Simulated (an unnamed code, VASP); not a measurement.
## Two plane-wave programs on Na4BI

```xyz
6
Lattice="-1.8929 3.7373 6.5546 1.8929 -3.7373 6.5546 1.8929 3.7373 -6.5546" Properties=species:S:1:pos:R:3 pbc="T T T"
Na    1.8929    1.5440   -1.5701
Na    0.0000    2.1933    4.9844
Na    1.8929    1.5440    1.5701
Na    0.0000    2.1933    8.1247
B     0.0000    0.0000    0.0000
I     0.0000    3.7373    0.0000
```

Alike in both runs: functional PBE; k mesh 6 × 6 × 6; occupations gaussian, width 0.1 eV; no spin polarisation.

The unnamed code relaxed the structure, and its values are those at the end. VASP's run is a single point on that final structure, the one shown.

|  | VASP | unnamed code |
| --- | --- | --- |
| version | VASP 6.6.1 | unnamed code |
| potentials or method | VASP PAW PBE potentials, release 64 (Na_pv, B, I) | scalar-relativistic, plane waves, PAW |
| plane-wave cutoff (eV) | 520 | 420 |
| valence electrons in the cell | 38 | 56 |

|  | VASP | unnamed code | unnamed code less VASP |
| --- | --- | --- | --- |
| gap on the k mesh at the Fermi level (eV) | none | none | - |
| pressure (GPa) | 0.0 | 0.0 | -0.01 |
| rms of the force components (eV/Å) | 0.004 | 0.003 | -0.0010 |

A gap of «none» marks a metal or a gap that the smearing closes. VASP's potentials hold 38 valence electrons a cell and the unnamed code's 56, so a difference there can come from the potentials and not from the codes.

Neither program's run includes spin-orbit coupling.

Time and hardware:

- unnamed code: 79 s of wall time on 1 thread of an Intel Xeon Platinum 8488C (Sapphire Rapids), started by `dft run input.yaml --threads 1 --pin off --max-ram 2560MiB --backend cpu --events-out ev --progress --plain --runs-dir out`.

Each run was timed once on a shared host, so it is rough. The unnamed code's time covers its whole relaxation, of 6 steps. The unnamed code was a development build. These times show the scale of the cost.
